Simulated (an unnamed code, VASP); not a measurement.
**One calculation of CdO, two programs**

Contents of INCAR:

```
SYSTEM = CdO
ALGO = Normal
EDIFF = 1E-6
ENCUT = 600
GGA = PE
GGA_COMPAT = .False.
ISIF = 2
ISMEAR = -1
IVDW = 12
LASPH = .True.
LCHARG = .True.
LELF = .True.
LREAL = .False.
LVHAR = .True.
LWAVE = .False.
NBANDS = 16
NELM = 120
PREC = Accurate
SIGMA = 0.05
```

Contents of KPOINTS:

```
k-points
0
Gamma
  10 10 10
  0 0 0
```

Contents of POSCAR:

```
CdO
1.0
    0.0000000000      2.3804180193      2.3804180193
    2.3804180193      0.0000000000      2.3804180193
    2.3804180193      2.3804180193      0.0000000000
Cd O
1 1
Direct
    0.0000000000      0.0000000000      0.0000000000
    0.5000000000      0.5000000000      0.5000000000
```

input.yaml

```yaml
crystal:
  lattice:
    - [0.0, 2.3804180193, 2.3804180193]
    - [2.3804180193, 0.0, 2.3804180193]
    - [2.3804180193, 2.3804180193, 0.0]
  atoms:
    - { symbol: Cd, position: [0.0, 0.0, 0.0] }
    - { symbol: O, position: [0.5, 0.5, 0.5] }
hamiltonian:
  xc: pbe
  pseudopotentials: { kind: paw }
  dispersion: d3bj
kpoints:
  mp_grid: { grid: [10, 10, 10] }
scf:
  occupations: { method: fermi_dirac, width: 0.05 }
output:
  forces: true
  stress: true
  eigenvalues: true
```

Alike in both runs: task single point; functional PBE; dispersion D3(BJ); k mesh 10 × 10 × 10; occupations fermi-dirac, width 0.05 eV; no spin polarisation.

```csv
,VASP,unnamed code
version,VASP 6.6.1,unnamed code
potentials or method,"VASP PAW PBE potentials, release 64 (Cd, O)",unnamed-code PAW
plane-wave cutoff (eV),600,420
valence electrons in the cell,18,26
```

The unnamed code gave:

- gap on the k mesh at the Fermi level (eV): none
- pressure (GPa): -2.8

Problem. Which values does VASP return?

Solution. gap on the k mesh at the Fermi level (eV): none; pressure (GPa): -1.8.

A gap of «none» marks a metal or a gap that the smearing closes. VASP's potentials hold 18 valence electrons a cell and the unnamed code's 26, so a difference there can come from the potentials and not from the codes.

Time and hardware:

- unnamed code: 0.7 s of wall time on 2 threads of an Arm Neoverse V2, started by `dft run input.yaml --threads 2 --pin off --max-ram 5120MiB --backend cpu --events-out ev --progress --plain --runs-dir out`.

Each run was timed once on a host shared with other jobs, which can slow it. A time includes anything else that the run computed. The unnamed code was a development build. These times show the scale of the cost.
